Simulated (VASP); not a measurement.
# MgO (P4/mmm) in VASP: single point with r2SCAN

Aim: the single point of MgO with r2SCAN.

All numbers are computed with VASP 6.6.1; they aren't measurements. Logs are shortened: lines on timing, memory, paths and dates and some standing lists are left out, and cuts for length are marked.

**1. The cell of the first run**

Symmetry: P4/mmm, No. 123, tetragonal system. The conventional cell has a = 2.756 Å, b = 2.756 Å, c = 2.623 Å, α = 90.00°, β = 90.00°, γ = 90.00°. Mg (site symmetry 4/mmm) has 8 O at 2.35 Å and 6 Mg at 2.62 to 2.76 Å within 3.1 Å. Within 3.1 Å of O (site symmetry 4/mmm) lie 8 Mg at 2.35 Å and 6 O at 2.62 to 2.76 Å.

**2. Single point, r2SCAN (biaxial xy strain +5.0%)**

File POSCAR:

```
MgO
1.0
    2.7558282587      0.0000000000      0.0000000000
    0.0000000000      2.7558282587      0.0000000000
    0.0000000000      0.0000000000      2.6233491278
Mg O
1 1
Direct
    0.0000000000      0.0000000000      0.0000000000
    0.5000000000      0.5000000000      0.5000000000
```

File INCAR.step1:

```
SYSTEM = MgO
ALGO = Normal
EDIFF = 1E-5
ENCUT = 920
GGA = PE
GGA_COMPAT = .FALSE.
ISMEAR = 0
LASPH = .TRUE.
LCHARG = .FALSE.
LREAL = .FALSE.
LWAVE = .TRUE.
NBANDS = 15
NELM = 120
PREC = Accurate
SIGMA = 0.01
```

File INCAR.step2:

```
SYSTEM = MgO
ALGO = Normal
EDIFF = 1E-6
ENCUT = 920
GGA_COMPAT = .FALSE.
ISIF = 2
ISMEAR = 0
ISTART = 1
LASPH = .TRUE.
LCHARG = .FALSE.
LMIXTAU = .TRUE.
LREAL = .FALSE.
LWAVE = .FALSE.
METAGGA = R2SCAN
NBANDS = 15
NELM = 120
PREC = Accurate
SIGMA = 0.01
```

File KPOINTS:

```
k-points
0
G
  10 10 10
  0 0 0
```

Potentials or basis: VASP PAW PBE potentials, release 64 (Mg_sv, O).

Launch:

```bash
cat potpaw_PBE.64/Mg_sv/POTCAR potpaw_PBE.64/O/POTCAR > POTCAR
cp INCAR.step1 INCAR
mpirun -np 1 vasp_std > vasp.out
cp INCAR.step2 INCAR
mpirun -np 1 vasp_std > vasp.out
```

OUTCAR:

```text
SYSTEM = MgO
   EDIFF = 1E-6
   ENCUT = 920
   ISIF = 2
   ISMEAR = 0
   ISTART = 1
   LASPH = .TRUE.
   LREAL = .FALSE.
   METAGGA = R2SCAN
   NELM = 120
   PREC = Accurate

 ion  position               nearest neighbor table
   1  0.000  0.000  0.000-
   2  0.500  0.500  0.500-

  LATTYP: Found a simple tetragonal cell.
 ALAT       =     2.7558282587
 C/A-ratio  =     0.9519276535

  Lattice vectors:

 A1 = (   2.7558282587,   0.0000000000,   0.0000000000)
 A2 = (   0.0000000000,   2.7558282587,   0.0000000000)
 A3 = (   0.0000000000,   0.0000000000,   2.6233491278)

Analysis of symmetry for initial positions (statically):
=====================================================================
 Subroutine PRICEL returns:
 Original cell was already a primitive cell.

 Routine SETGRP: Setting up the symmetry group for a
 simple tetragonal supercell.

 Subroutine GETGRP returns: Found 16 space group operations
 (whereof 16 operations were pure point group operations)
 out of a pool of 16 trial point group operations.

The static configuration has the point symmetry D_4h.

Analysis of symmetry for dynamics (positions and initial velocities):
=====================================================================
 Subroutine PRICEL returns:
 Original cell was already a primitive cell.

 Routine SETGRP: Setting up the symmetry group for a
 simple tetragonal supercell.

 Subroutine GETGRP returns: Found 16 space group operations
 (whereof 16 operations were pure point group operations)
 out of a pool of 16 trial point group operations.

The dynamic configuration has the point symmetry D_4h.

 Subroutine INISYM returns: Found 16 space group operations
 (whereof 16 operations are pure point group operations),
 and found     1 'primitive' translations

----------------------------------------------------------------------------------------

                                     Primitive cell

  volume of cell :      19.9233

  direct lattice vectors                    reciprocal lattice vectors
     2.755828259  0.000000000  0.000000000     0.362867315  0.000000000  0.000000000
     0.000000000  2.755828259  0.000000000     0.000000000  0.362867315  0.000000000
     0.000000000  0.000000000  2.623349128     0.000000000  0.000000000  0.381192114

  length of vectors
     2.755828259  2.755828259  2.623349128     0.362867315  0.362867315  0.381192114

  position of ions in fractional coordinates (direct lattice)
     0.000000000  0.000000000  0.000000000
     0.500000000  0.500000000  0.500000000

  ion indices of the primitive-cell ions
   primitive index   ion index
                 1           1
                 2           2

----------------------------------------------------------------------------------------

 KPOINTS: k-points

Automatic generation of k-mesh.
 Grid dimensions read from file:
 generate k-points for:   10   10   10

 Generating k-lattice:

  Cartesian coordinates                     Fractional coordinates (reciprocal lattice)
     0.036286731  0.000000000  0.000000000     0.100000000  0.000000000  0.000000000
     0.000000000  0.036286731  0.000000000     0.000000000  0.100000000  0.000000000
     0.000000000  0.000000000  0.038119211     0.000000000  0.000000000  0.100000000

  Length of vectors
     0.036286731  0.036286731  0.038119211

  Shift w.r.t. Gamma in fractional coordinates (k-lattice)
     0.000000000  0.000000000  0.000000000

 Subroutine IBZKPT returns following result:
 ===========================================

 Found    126 irreducible k-points:

 Following reciprocal coordinates:
            Coordinates               Weight
  0.000000  0.000000  0.000000      1.000000
  0.100000  0.000000  0.000000      4.000000
  0.200000  0.000000  0.000000      4.000000
  0.300000  0.000000  0.000000      4.000000
  0.400000  0.000000  0.000000      4.000000
  0.500000  0.000000  0.000000      2.000000
[... 16 lines left out ...]
  0.100000  0.000000  0.100000      8.000000
  0.200000  0.000000  0.100000      8.000000
 [... further k-points ...]
   k-points           NKPTS =    126   k-points in BZ     NKDIM =    126   number of bands    NBANDS=     15
   number of dos      NEDOS =    301   number of ions     NIONS =      2
   total plane-waves  NPLWV =  21952
   dimension x,y,z NGX =    28 NGY =   28 NGZ =   28
   dimension x,y,z NGXF=    56 NGYF=   56 NGZF=   56
   ions per type =               1   1
   NGX,Y,Z   is equivalent  to a cutoff of  16.89, 16.89, 17.74 a.u.
   NGXF,Y,Z  is equivalent  to a cutoff of  33.78, 33.78, 35.49 a.u.
 SYSTEM =  MgO
   PREC   = accura    normal or accurate (medium, high low for compatibility)
   ISTART =      1    job   : 0-new  1-cont  2-samecut
   ICHARG =      0    charge: 1-file 2-atom 10-const
   ISPIN  =      1    spin polarized calculation?
   LNONCOLLINEAR =      F non collinear calculations
   LSORBIT =      F    spin-orbit coupling
   LASPH  =      T    aspherical Exc in radial PAW
   ENCUT  =  920.0 eV  67.62 Ry    8.22 a.u.   6.82  6.82  6.49*2*pi/ulx,y,z
   NELM   =    120;   NELMIN=  2; NELMDL=  0     # of ELM steps
   EDIFF  = 0.1E-05   stopping-criterion for ELM
   LREAL  =      F    real-space projection
   EDIFFG = 0.1E-04   stopping-criterion for IOM
   NSW    =      0    number of steps for IOM
   IBRION =     -1    ionic relax: 0-MD 1-quasi-New 2-CG
   NFREE  =      0    steps in history (QN), initial steepest desc. (CG)
   ISIF   =      2    stress and relaxation
   ISYM   =      2    0-nonsym 1-usesym 2-fastsym
   POTIM  = 0.5000    time-step for ionic-motion
   TEBEG  =    0.0;   TEEND  =   0.0 temperature during run
   PSTRESS=    0.0 pullay stress
   NELECT =      16.0000    total number of electrons
   NUPDOWN=      -1.0000    fix difference up-down
   EMIN   =  10.00;   EMAX   =-10.00  energy-range for DOS
   EFERMI =   0.00;   METHOD = LEGACY
   ISMEAR =     0;   SIGMA  =   0.01  broadening in eV -4-tet -1-fermi 0-gaus
   EFERMI_NEDOS =   21; number of points for ismear=-14 and -15
   IALGO  =     38    algorithm
   IMIX   =      4    mixing-type and parameters
     AMIX     =   0.40;   BMIX     =  1.00
     AMIX_MAG =   1.60;   BMIX_MAG =  1.00
  volume/ion in A,a.u.               =       9.96        67.22
  Fermi-wavevector in a.u.,A,eV,Ry     =   1.521696  2.875589 31.505108  2.315560
  Thomas-Fermi vector in A             =   2.630376
   LORBIT       =      0    0 simple, 1 ext, 2 COOP (PROOUT), +10 PAW based schemes
   METAGGA = R2SCAN    functional components
   LHFCALC =     F    Hartree Fock is set to
   AEXX    =    0.0000 exact exchange contribution
   IVDW    =     0    specifies the selected vdW correction
   LEPSILON=     F    determine dielectric tensor
   LRPA    =     F    only Hartree local field effects (RPA)
 non-spin polarized calculation
 Gauss-broadening in eV      SIGMA  =   0.01
  energy-cutoff  :      920.00
  volume of cell :       19.92
 maximum number of plane-waves:      1289
 NGX is ok and might be reduce to    28

 number of electron      15.9999991 magnetization

 Free energy of the ion-electron system (eV)
  ---------------------------------------------------
  ext. energy  EPLUGINS =         0.00000000
  ---------------------------------------------------
  free energy    TOTEN  =       -14.40498797 eV

  energy without entropy =      -14.40498797  energy(sigma->0) =      -14.40498797

 E-fermi :   4.1566     XC(G=0): -11.8067

 val. band max:        4.0459044834   @ k =   0.5000   0.5000   0.0000
 cond. band min:       6.2794287358   @ k =   0.0000   0.0000   0.0000
 fundamental gap:      2.2335242524
 Fermi energy:         4.1565706834

 k-point     1 :       0.0000    0.0000    0.0000
  band No.  band energies     occupation
      1     -74.0976      2.00000
      2     -39.1793      2.00000
      3     -39.1574      2.00000
      4     -39.1574      2.00000
      5     -15.2069      2.00000
      6       2.5487      2.00000
      7       2.5487      2.00000
      8       3.2623      2.00000
      9       6.2794      0.00000
     10      14.5226      0.00000
     11      15.5093      0.00000
     12      23.6084      0.00000
     13      23.6084      0.00000
     14      25.1101      0.00000
     15      30.3725      0.00000

 k-point     2 :       0.1000    0.0000    0.0000
  band No.  band energies     occupation
      1     -74.0970      2.00000
      2     -39.1787      2.00000
      3     -39.1649      2.00000
      4     -39.1567      2.00000
      5     -15.1270      2.00000
      6       1.7822      2.00000
      7       2.5862      2.00000
      8       3.2948      2.00000
      9       6.9069      0.00000
     10      14.7020      0.00000
     11      15.6441      0.00000
     12      23.3742      0.00000
     13      23.8003      0.00000
     14      24.9617      0.00000
     15      29.7349      0.00000

 k-point     3 :       0.2000    0.0000    0.0000
  band No.  band energies     occupation
      1     -74.0953      2.00000
      2     -39.1846      2.00000
      3     -39.1771      2.00000
      4     -39.1549      2.00000
      5     -14.9085      2.00000
      6       0.3306      2.00000
      7       2.6865      2.00000
      8       3.3813      2.00000
      9       8.0625      0.00000
     10      14.9015      0.00000
     11      16.0867      0.00000
     12      22.7331      0.00000
     13      24.5281      0.00000
     14      24.6479      0.00000
     15      28.5492      0.00000
[... 343 lines left out ...]
 k-point    23 :       0.1000    0.0000    0.1000
  band No.  band energies     occupation
      1     -74.0958      2.00000
      2     -39.1906      2.00000
      3     -39.1637      2.00000
      4     -39.1556      2.00000
      5     -15.0324      2.00000
      6       1.7831      2.00000
      7       2.6080      2.00000
      8       2.6360      2.00000
      9       7.4068      0.00000
     10      14.8865      0.00000
     11      15.7702      0.00000
     12      23.3067      0.00000
     13      23.3671      0.00000
     14      25.5580      0.00000
     15      29.1269      0.00000

 k-point    24 :       0.2000    0.0000    0.1000
  band No.  band energies     occupation
      1     -74.0941      2.00000
      2     -39.1890      2.00000
      3     -39.1831      2.00000
      4     -39.1538      2.00000
      5     -14.8188      2.00000
      6       0.4065      2.00000
      7       2.7332      2.00000
      8       2.7379      2.00000
      9       8.4840      0.00000
     10      15.0107      0.00000
     11      16.1273      0.00000
     12      22.7617      0.00000
     13      23.3317      0.00000
     14      25.9047      0.00000
     15      27.2806      0.00000

 [... further k-points ...]

------------------------ aborting loop because EDIFF is reached ----------------------------------------

  FORCE on cell =-STRESS in cart. coord.  units (eV):
  Direction    XX          YY          ZZ          XY          YZ          ZX
  --------------------------------------------------------------------------------------
  -------------------------------------------------------------------------------------
  Total       -2.7307278     -2.7307278      0.9324258      0.0000000      0.0000000      0.0000000
  in kB     -219.5981087   -219.5981087     74.9832908      0.0000000      0.0000000      0.0000000
  external PRESSURE =    -121.4043089 kB  Pullay stress =       0.0000000 kB

 VOLUME and BASIS-vectors are now :
 -----------------------------------------------------------------------------
  energy-cutoff  :      920.00
  volume of cell :       19.92
      direct lattice vectors                 reciprocal lattice vectors
     2.755828259  0.000000000  0.000000000     0.362867315  0.000000000  0.000000000
     0.000000000  2.755828259  0.000000000     0.000000000  0.362867315  0.000000000
     0.000000000  0.000000000  2.623349128     0.000000000  0.000000000  0.381192114

 POSITION                                       TOTAL-FORCE (eV/Angst)
 -----------------------------------------------------------------------------------
      0.00000      0.00000      0.00000         0.000000      0.000000      0.000000
      1.37791      1.37791      1.31167         0.000000      0.000000      0.000000
 -----------------------------------------------------------------------------------
    total drift:                               -0.000000      0.000000      0.000000

  FREE ENERGIE OF THE ION-ELECTRON SYSTEM (eV)
  ---------------------------------------------------
  free  energy   TOTEN  =       -14.4049879681 eV

  energy  without entropy=      -14.4049879681  energy(sigma->0) =      -14.40498797
```

Wall time 3.4 min (1 thread of AMD EPYC 7R13 (Zen 3), shared host); peak memory 0.19 GiB.

What came out:

```
Free energy            : -14.4050 eV
Pressure               : -12.1 GPa
Band gap on the k mesh : 2.23 eV (least direct gap 3.02 eV)
```

Caveat: the cell differs from its parent crystal (biaxial xy strain +5.0%); the stress differs along the axes, from -22 to 7 GPa; the structure was generated, so it needn't be the stable form of MgO; the PAW data sets were made with another functional, which shifts forces and pressure a little. A k mesh can miss the band edges.
